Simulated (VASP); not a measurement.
# Li2Pt2Au (P1) in VASP: single point with PBE

Aim: the single point of Li2Pt2Au with PBE.

Program: VASP 6.6.1. These are calculated values, not measurements. Logs are shortened: lines on timing, memory, paths and dates and some standing lists are left out, and cuts for length are marked.

## 1. The cell of the first run

The typed cell holds 5 atoms: a = 3.346 Å, b = 4.206 Å, c = 5.907 Å, α = 69.14°, β = 73.55°, γ = 90.00°.

## 2. Single point, PBE

INCAR

```
  PREC = Accurate
  ENCUT = 650
  EDIFF = 1E-6
  ISMEAR = 0
  SIGMA = 0.1
  LREAL = F
  LASPH = T
  NELM = 120
  ALGO = Normal
  ISIF = 2
  LWAVE = F
  LCHARG = F
  GGA = PE
  NBANDS = 26
  GGA_COMPAT = F
```

KPOINTS

```
regular mesh
0
Gamma
  5 4 3
```

POSCAR

```
Li2Pt2Au
1.0
    0.0000000000      3.3457380000      0.0000000000
    4.2060700000      0.0000000000      0.0000000000
    2.1030350000      1.6728690000     -5.2598370000
Au Li Pt
1 2 2
Direct
   -0.0071803683      0.0292429292      0.0022306775
    0.3968153213      0.3443514674      0.2542523656
    0.6119349983      0.6479602353      0.7216122857
    0.6629169365      0.1556310729      0.6901386868
    0.3440213216      0.8151174277      0.3084675438
```

Potentials or basis: VASP PAW PBE potentials, release 64 (Au, Li_sv, Pt).

The run is started by

```console
> cat potpaw_PBE.64/Au/POTCAR potpaw_PBE.64/Li_sv/POTCAR potpaw_PBE.64/Pt/POTCAR > POTCAR
> mpirun -np 1 vasp_std > vasp.out
```

OUTCAR:

```text
PREC = Accurate
   ENCUT = 650
   EDIFF = 1E-6
   ISMEAR = 0
   LREAL = F
   LASPH = T
   NELM = 120
   ISIF = 2
   GGA = PE

 ion  position               nearest neighbor table
   1  0.993  0.029  0.002-   4 2.31   5 2.33   5 2.35   4 2.38   2 2.77   2 2.89   3 2.97   3 3.04
                             3 3.09
   2  0.397  0.344  0.254-   5 2.12   5 2.13   1 2.77   4 2.81   4 2.87   1 2.89
   3  0.612  0.648  0.722-   4 2.08   4 2.15   5 2.70   5 2.80   1 2.97   1 3.04   1 3.09
   4  0.663  0.156  0.690-   3 2.08   3 2.15   1 2.31   1 2.38   2 2.81   2 2.87   5 3.26   5 3.26
                             5 3.29   5 3.42   5 3.45
   5  0.344  0.815  0.308-   2 2.12   2 2.13   1 2.33   1 2.35   3 2.70   3 2.80   4 3.26   4 3.26
                             4 3.29   4 3.42   4 3.45

  LATTYP: Found a body centered orthorhombic cell.
 ALAT       =     3.3457380000
 B/A-ratio  =     1.2571426693
 C/A-ratio  =     3.1442013690

  Lattice vectors:

 A1 = (   2.1030350000,   1.6728690000,   5.2598370000)
 A2 = (  -2.1030350000,  -1.6728690000,   5.2598370000)
 A3 = (   2.1030350000,  -1.6728690000,  -5.2598370000)

Analysis of symmetry for initial positions (statically):
=====================================================================
 Subroutine PRICEL returns:
 Original cell was already a primitive cell.

 Routine SETGRP: Setting up the symmetry group for a
 body centered orthorhombic supercell.

 Subroutine GETGRP returns: Found  1 space group operations
 (whereof  1 operations were pure point group operations)
 out of a pool of  8 trial point group operations.

The static configuration has the point symmetry C_1 .

Analysis of symmetry for dynamics (positions and initial velocities):
=====================================================================
 Subroutine PRICEL returns:
 Original cell was already a primitive cell.

 Routine SETGRP: Setting up the symmetry group for a
 body centered orthorhombic supercell.

 Subroutine GETGRP returns: Found  1 space group operations
 (whereof  1 operations were pure point group operations)
 out of a pool of  8 trial point group operations.

The dynamic configuration has the point symmetry C_1 .

 Subroutine INISYM returns: Found  1 space group operations
 (whereof  1 operations are pure point group operations),
 and found     1 'primitive' translations

----------------------------------------------------------------------------------------

                                     Primitive cell

  volume of cell :      74.0186

  direct lattice vectors                    reciprocal lattice vectors
     0.000000000  3.345738000  0.000000000     0.000000000  0.298887719  0.095059980
     4.206070000  0.000000000  0.000000000     0.237751630  0.000000000  0.095059980
     2.103035000  1.672869000 -5.259837000     0.000000000  0.000000000 -0.190119960

  length of vectors
     3.345738000  4.206070000  5.906533008     0.313640349  0.256051240  0.190119960

  position of ions in fractional coordinates (direct lattice)
     0.992819632  0.029242929  0.002230678
     0.396815321  0.344351467  0.254252366
     0.611934998  0.647960235  0.721612286
     0.662916936  0.155631073  0.690138687
     0.344021322  0.815117428  0.308467544

  ion indices of the primitive-cell ions
   primitive index   ion index
                 1           1
                 2           2
                 3           3
                 4           4
                 5           5

----------------------------------------------------------------------------------------

 KPOINTS: regular mesh

Automatic generation of k-mesh.
 Grid dimensions read from file:
 generate k-points for:    5    4    3

 Generating k-lattice:

  Cartesian coordinates                     Fractional coordinates (reciprocal lattice)
     0.000000000  0.059777544  0.019011996     0.200000000  0.000000000 -0.000000000
     0.059437908  0.000000000  0.023764995     0.000000000  0.250000000 -0.000000000
     0.000000000  0.000000000 -0.063373320     0.000000000  0.000000000  0.333333333

  Length of vectors
     0.062728070  0.064012810  0.063373320

  Shift w.r.t. Gamma in fractional coordinates (k-lattice)
     0.000000000  0.000000000  0.000000000

 -----------------------------------------------------------------------------
|                                                                             |
|           W    W    AA    RRRRR   N    N  II  N    N   GGGG   !!!           |
|           W    W   A  A   R    R  NN   N  II  NN   N  G    G  !!!           |
|           W    W  A    A  R    R  N N  N  II  N N  N  G       !!!           |
|           W WW W  AAAAAA  RRRRR   N  N N  II  N  N N  G  GGG   !            |
|           WW  WW  A    A  R   R   N   NN  II  N   NN  G    G                |
|           W    W  A    A  R    R  N    N  II  N    N   GGGG   !!!           |
|                                                                             |
|     Your reciprocal lattice and k-lattice belong to different lattice       |
|     classes:                                                                |
|                                                                             |
|        The reciprocal lattice is face-centered orthorhombic,                |
|        whereas your k-lattice is triclinic.                                 |
|                                                                             |
|     Results are often still useful ...                                      |
|                                                                             |
 -----------------------------------------------------------------------------

 WARNING: IBZKPT: internal override: KBLOWUP is changed to .FALSE.
      ... skipping the blow-up phase ...

 Subroutine IBZKPT returns following result:
 ===========================================

 Found     31 irreducible k-points:

 Following reciprocal coordinates:
            Coordinates               Weight
  0.000000  0.000000  0.000000      1.000000
  0.200000  0.000000  0.000000      2.000000
  0.400000  0.000000  0.000000      2.000000
  0.000000  0.250000  0.000000      2.000000
  0.200000  0.250000  0.000000      2.000000
  0.400000  0.250000  0.000000      2.000000
[... 16 lines left out ...]
  0.200000  0.500000  0.333333      2.000000
  0.400000  0.500000  0.333333      2.000000
 [... further k-points ...]
   k-points           NKPTS =     31   k-points in BZ     NKDIM =     31   number of bands    NBANDS=     26
   number of dos      NEDOS =    301   number of ions     NIONS =      5
   total plane-waves  NPLWV =  50400
   dimension x,y,z NGX =    28 NGY =   36 NGZ =   50
   dimension x,y,z NGXF=    56 NGYF=   72 NGZF=  100
   ions per type =               1   2   2
   NGX,Y,Z   is equivalent  to a cutoff of  13.91, 14.23, 14.07 a.u.
   NGXF,Y,Z  is equivalent  to a cutoff of  27.83, 28.46, 28.15 a.u.
 SYSTEM =  unknown system
   PREC   = accura    normal or accurate (medium, high low for compatibility)
   ISTART =      0    job   : 0-new  1-cont  2-samecut
   ICHARG =      2    charge: 1-file 2-atom 10-const
   ISPIN  =      1    spin polarized calculation?
   LNONCOLLINEAR =      F non collinear calculations
   LSORBIT =      F    spin-orbit coupling
   LASPH  =      T    aspherical Exc in radial PAW
   ENCUT  =  650.0 eV  47.77 Ry    6.91 a.u.   6.96  8.74 12.28*2*pi/ulx,y,z
   NELM   =    120;   NELMIN=  2; NELMDL= -5     # of ELM steps
   EDIFF  = 0.1E-05   stopping-criterion for ELM
   LREAL  =      F    real-space projection
   EDIFFG = 0.1E-04   stopping-criterion for IOM
   NSW    =      0    number of steps for IOM
   IBRION =     -1    ionic relax: 0-MD 1-quasi-New 2-CG
   NFREE  =      0    steps in history (QN), initial steepest desc. (CG)
   ISIF   =      2    stress and relaxation
   ISYM   =      2    0-nonsym 1-usesym 2-fastsym
   POTIM  = 0.5000    time-step for ionic-motion
   TEBEG  =    0.0;   TEEND  =   0.0 temperature during run
   PSTRESS=    0.0 pullay stress
   NELECT =      37.0000    total number of electrons
   NUPDOWN=      -1.0000    fix difference up-down
   EMIN   =  10.00;   EMAX   =-10.00  energy-range for DOS
   EFERMI =   0.00;   METHOD = LEGACY
   ISMEAR =     0;   SIGMA  =   0.10  broadening in eV -4-tet -1-fermi 0-gaus
   EFERMI_NEDOS =   21; number of points for ismear=-14 and -15
   IALGO  =     38    algorithm
   IMIX   =      4    mixing-type and parameters
     AMIX     =   0.40;   BMIX     =  1.00
     AMIX_MAG =   1.60;   BMIX_MAG =  1.00
  volume/ion in A,a.u.               =      14.80        99.90
  Fermi-wavevector in a.u.,A,eV,Ry     =   1.299257  2.455240 22.967581  1.688070
  Thomas-Fermi vector in A             =   2.430533
   LORBIT       =      0    0 simple, 1 ext, 2 COOP (PROOUT), +10 PAW based schemes
   GGA     = PE    functional components
   LHFCALC =     F    Hartree Fock is set to
   AEXX    =    0.0000 exact exchange contribution
   IVDW    =     0    specifies the selected vdW correction
   LEPSILON=     F    determine dielectric tensor
   LRPA    =     F    only Hartree local field effects (RPA)
 non-spin polarized calculation
 Gauss-broadening in eV      SIGMA  =   0.10
  energy-cutoff  :      650.00
  volume of cell :       74.02
 maximum number of plane-waves:      2804
   NGX = 13   NGY = 17   NGZ = 25

 number of electron      36.9999999 magnetization

 Free energy of the ion-electron system (eV)
  ---------------------------------------------------
  ext. energy  EPLUGINS =         0.00000000
  ---------------------------------------------------
  free energy    TOTEN  =       -16.10758612 eV

  energy without entropy =      -16.09792773  energy(sigma->0) =      -16.10275693

 E-fermi :   7.0330     XC(G=0): -11.1651

 val. band max:        6.9959245242   @ k =   0.0000   0.0000   0.0000
 cond. band min:       7.0771233019   @ k =   0.2000   0.0000   0.0000
 fundamental gap:      0.0811987777
 Fermi energy:         7.0330260453

 k-point     1 :       0.0000    0.0000    0.0000
  band No.  band energies     occupation
      1     -38.3963      2.00000
      2     -38.3789      2.00000
      3      -1.5132      2.00000
      4      -0.3206      2.00000
      5      -0.2756      2.00000
      6       1.6859      2.00000
[... 18 lines left out ...]
     25      15.2959      0.00000
     26      15.7632      0.00000

 k-point     2 :       0.2000    0.0000    0.0000
  band No.  band energies     occupation
      1     -38.3953      2.00000
      2     -38.3783      2.00000
      3      -0.8121      2.00000
      4      -0.1575      2.00000
      5       0.2786      2.00000
      6       1.5560      2.00000
[... 18 lines left out ...]
     25      14.0577      0.00000
     26      16.2567      0.00000

 k-point     3 :       0.4000    0.0000    0.0000
  band No.  band energies     occupation
      1     -38.3938      2.00000
      2     -38.3773      2.00000
      3       0.1182      2.00000
      4       0.5640      2.00000
      5       1.0307      2.00000
      6       1.4528      2.00000
[... 18 lines left out ...]
     25      14.2040      0.00000
     26      14.9146      0.00000

 k-point     4 :       0.0000    0.2500    0.0000
  band No.  band energies     occupation
      1     -38.3898      2.00000
      2     -38.3725      2.00000
      3      -1.2703      2.00000
      4      -0.3041      2.00000
      5      -0.2560      2.00000
      6       1.6075      2.00000
[... 18 lines left out ...]
     25      16.8057      0.00000
     26      17.1900      0.00000
[... 496 lines left out ...]
      1     -38.3835      2.00000
      2     -38.3659      2.00000
      3      -1.0897      2.00000
      4      -0.2666      2.00000
      5      -0.2201      2.00000
      6       1.5368      2.00000
[... 18 lines left out ...]
     25      17.3466      0.00000
     26      18.0768      0.00000

 k-point    23 :       0.2000    0.5000    0.3333
  band No.  band energies     occupation
      1     -38.3827      2.00000
      2     -38.3652      2.00000
      3      -0.4616      2.00000
      4      -0.1963      2.00000
      5       0.3283      2.00000
      6       1.3102      2.00000
[... 18 lines left out ...]
     25      15.5697      0.00000
     26      17.0901      0.00000

 k-point    24 :       0.4000    0.5000    0.3333
  band No.  band energies     occupation
      1     -38.3815      2.00000
      2     -38.3639      2.00000
      3       0.1003      2.00000
      4       0.5685      2.00000
      5       0.7587      2.00000
      6       1.0970      2.00000
[... 18 lines left out ...]
     25      14.3956      0.00000
     26      14.9655      0.00000

 [... further k-points ...]

------------------------ aborting loop because EDIFF is reached ----------------------------------------

  FORCE on cell =-STRESS in cart. coord.  units (eV):
  Direction    XX          YY          ZZ          XY          YZ          ZX
  --------------------------------------------------------------------------------------
  -------------------------------------------------------------------------------------
  Total       15.6517372     19.1727370     21.4647342      0.2435748     -1.5476001      0.7756761
  in kB      338.7914321    415.0056282    464.6173110      5.2723260    -33.4987505     16.7899850
  external PRESSURE =     406.1381238 kB  Pullay stress =       0.0000000 kB

 VOLUME and BASIS-vectors are now :
 -----------------------------------------------------------------------------
  energy-cutoff  :      650.00
  volume of cell :       74.02
      direct lattice vectors                 reciprocal lattice vectors
     0.000000000  3.345738000  0.000000000     0.000000000  0.298887719  0.095059980
     4.206070000  0.000000000  0.000000000     0.237751630  0.000000000  0.095059980
     2.103035000  1.672869000 -5.259837000     0.000000000  0.000000000 -0.190119960

 POSITION                                       TOTAL-FORCE (eV/Angst)
 -----------------------------------------------------------------------------------
      0.12769      3.32545     -0.01173         1.305164      1.303282      0.281756
      1.98307      1.75297     -1.33733        -0.068196      0.122791      0.357698
      4.24294      3.25454     -3.79556        -0.551324     -0.216834     -0.339484
      2.10598      3.37246     -3.63002         0.356169     -0.705206      7.275576
      4.07716      1.66703     -1.62249        -1.041813     -0.504033     -7.575546
 -----------------------------------------------------------------------------------
    total drift:                                0.000525     -0.000028      0.000231

  FREE ENERGIE OF THE ION-ELECTRON SYSTEM (eV)
  ---------------------------------------------------
  free  energy   TOTEN  =       -16.1075861202 eV

  energy  without entropy=      -16.0979277346  energy(sigma->0) =      -16.10275693
```

It took 93 s on 1 thread of Intel Xeon 8481C, shared host; peak memory 0.27 GiB.

Results:

| Item | Value |
| --- | --- |
| Free energy | -16.1076 eV |
| Pressure | 40.6 GPa |
| Largest force | 7.663 eV/Å |
| Band gap on the k mesh | zero (an odd number of electrons rules out a gap without spin polarisation) |

Forces on the atoms (eV/Å):
```
Au   1.305  1.303  0.282
Li  -0.068  0.123  0.358
Li  -0.551 -0.217 -0.339
Pt   0.356 -0.705  7.276
Pt  -1.042 -0.504 -7.576
```

Caveat: the k points lie up to 0.40 Å⁻¹ apart, too coarse for converged energies and pressures of a metal; spin-orbit coupling is left out, which moves the levels of the heavy elements; forces of over 1 eV/Å act on the atoms, so gaps and moduli don't describe the material at rest.

The gap in the log of VASP goes by the Fermi energy; the results here count the filled bands.